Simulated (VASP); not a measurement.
Ga: electric field gradients with PBE

Crystal: Ga.

```
Ga
1.0
     2.68058    0.00000    0.00000
     0.00000    2.68058    0.00000
     0.00000    0.00000    2.68058
Ga
1
Cartesian
  0.0000 0.0000 0.0000
```

This cell differs from its parent crystal: volume scaled by 0.96.

```json
{"Program": "VASP 6.6.1", "Task": "electric field gradients", "Functional": "PBE", "Potentials or basis": "VASP PAW PBE potentials, release 64 (Ga_d)", "Cutoff": "520 eV", "k mesh": "16 × 16 × 16", "Occupations": "fermi-dirac, width 0.08 eV", "Spin": "no spin polarisation", "Dipole correction": "no", "Further INCAR settings": "ALGO = Normal; EDIFF = 1e-08; NBANDS = 12"}
```

```
Pressure : 2.3 GPa
```

Levels at points of the mesh, in eV from the Fermi level:
```
           k point  band 4  band 5  band 6  band 7  band 8  band 9
(0.00, 0.00, 0.00)  -14.61  -14.61  -10.84    9.23    9.23    9.23
(0.50, 0.00, 0.00)  -14.76  -14.59   -6.26   -4.29   12.83   12.83
(0.50, 0.50, 0.00)  -14.74  -14.46   -1.49   -0.72   -0.72    4.22
(0.50, 0.50, 0.50)  -14.45  -14.45    2.71    2.71    2.71    4.25
```

Run time: 10 s on 1 thread of Intel(R) Xeon(R) 6975P-C (Granite Rapids), with other jobs on the host, peak memory 0.14 GiB.

Caveat: without QUAD_EFG the Cq values of the log hold for a quadrupole moment of 1 mb, not for the nuclei.
